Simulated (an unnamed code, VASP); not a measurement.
**Al2O3: VASP beside the unnamed code**

```xyz
10
Lattice="2.3803 1.3742 4.2885 -2.3803 1.3742 4.2885 0.0000 -2.7485 4.2885" Properties=species:S:1:pos:R:3 pbc="T T T"
Al    0.0000    0.0000    4.5333
Al    0.0000    0.0000    1.8995
Al    0.0000    0.0000    8.3323
Al    0.0000    0.0000   10.9661
O    -0.9222    1.3742    7.5050
O    -0.7290   -1.4858    7.5050
O     1.6512    0.1115    7.5050
O     0.9222   -1.3742    5.3607
O     0.7290    1.4858    5.3607
O    -1.6512   -0.1115    5.3607
```

Change from the starting cell: z stretched by -1 %, then relaxed in part.

Alike in both runs: functional PBE; k mesh 8 × 8 × 8; occupations fermi-dirac, width 0.02 eV; no spin polarisation.

The unnamed code relaxed the structure, and its values are those at the end. VASP's run is a single point on that final structure, the one shown.

```csv
,VASP,unnamed code
version,VASP 6.6.1,unnamed code
potentials or method,"VASP PAW PBE potentials, release 64 (Al, O)","plane-wave PAW, scalar-relativistic"
plane-wave cutoff (eV),520,420
valence electrons in the cell,48,48
```

```tsv
	VASP	unnamed code	unnamed code less VASP
gap on the k mesh at the Fermi level (eV)	6.26	6.26	0.000
pressure (GPa)	9.8	9.9	+0.13
```

The unnamed code's warnings: stress scf threshold loose.

Run times:

|  | VASP | unnamed code |
| --- | --- | --- |
| wall time | not given | 6.5 s |
| run on | 1 core | 4 threads |
| processor | Intel Xeon 6975P-C (Granite Rapids) | Intel Xeon Platinum 8488C (Sapphire Rapids) |
| launch command | `mpirun -np 1 vasp_std > vasp.out` | `dft run input.yaml --threads 4 --pin off --max-ram 8192MiB --backend cpu --events-out ev --progress --plain --runs-dir out` |

Each time is that of a single run on a shared host, so it is rough. The unnamed code's time covers its whole relaxation, of 3 steps. The unnamed code was a development build. These times show the scale of the cost.
